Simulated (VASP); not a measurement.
## SnGe (an interface model): single point with PBEsol

Crystal: SnGe (an interface model).

```xyz
4
Lattice="2.8378 2.8378 0.0000 -2.8378 2.8378 0.0000 0.0000 0.0000 6.4315" Properties=species:S:1:pos:R:3 pbc="T T T"
Ge    0.0000    0.0000    0.0000
Ge    1.4189    1.4189    1.4189
Sn   -1.4189    1.4189    4.6347
Sn    0.0000    2.8378    2.8378
```

* Program: VASP 6.6.1
* Task: single point
* Functional: PBEsol
* Potentials or basis: VASP PAW PBE potentials, release 64 (Ge_d, Sn_d)
* Cutoff: 410 eV
* k mesh: 6 × 6 × 4
* Occupations: fermi-dirac, width 0.05 eV
* Spin: no spin polarisation
* Dipole correction: no
* Further INCAR settings: ALGO = Normal; EDIFF = 1e-06; NBANDS = 36

```
Pressure               : 6.9 GPa
Largest force          : 1.673 eV/Å
Band gap on the k mesh : zero (band 28 reaches 6.78 eV, above the bottom of band 29 at 6.00 eV)
```

Forces in eV/Å, atoms in the order of the input:
```
Ge   0.000  0.000 -0.921
Ge   0.000  0.000 -1.673
Sn   0.000  0.000  1.519
Sn   0.000  0.000  1.075
```

Stress tensor (GPa, compression positive):
```
 9.01 -1.15  0.00
-1.15  9.01  0.00
 0.00  0.00  2.58
```

Levels at points of the mesh, in eV from the Fermi level:
| k point | band 25 | band 26 | band 27 | band 28 | band 29 | band 30 | band 31 | band 32 |
| --- | --- | --- | --- | --- | --- | --- | --- | --- |
| (0.00, 0.00, 0.00) | -2.76 | -0.86 | -0.47 | 0.41 | 0.43 | 0.96 | 1.38 | 2.16 |
| (0.50, 0.00, 0.00) | -4.53 | -3.99 | -1.60 | -0.46 | 1.95 | 2.61 | 3.74 | 3.92 |
| (0.00, 0.50, 0.00) | -4.33 | -4.12 | -1.79 | -0.25 | 1.24 | 3.13 | 3.31 | 3.75 |
| (0.50, 0.50, 0.00) | -3.67 | -3.37 | -3.36 | -3.03 | -0.33 | -0.16 | 0.52 | 0.66 |
| (0.00, 0.00, 0.50) | -2.42 | -2.31 | -1.04 | -0.98 | 0.97 | 1.13 | 2.37 | 3.09 |
| (0.50, 0.00, 0.50) | -2.09 | -1.99 | -1.56 | -0.58 | -0.37 | 0.03 | 2.83 | 3.42 |
| (0.00, 0.50, 0.50) | -2.07 | -1.95 | -1.77 | -0.82 | -0.14 | 0.25 | 2.59 | 3.74 |
| (0.50, 0.50, 0.50) | -4.01 | -3.92 | -3.91 | -3.91 | 2.27 | 2.77 | 3.04 | 3.20 |

It took 2.4 min on 1 thread of Intel Xeon 8259CL, with other jobs on the host, peak memory 0.24 GiB.

Caveat: the PAW data sets were made with another functional, which shifts forces and pressure a little; spin-orbit coupling is left out, which moves the levels of the heavy elements.
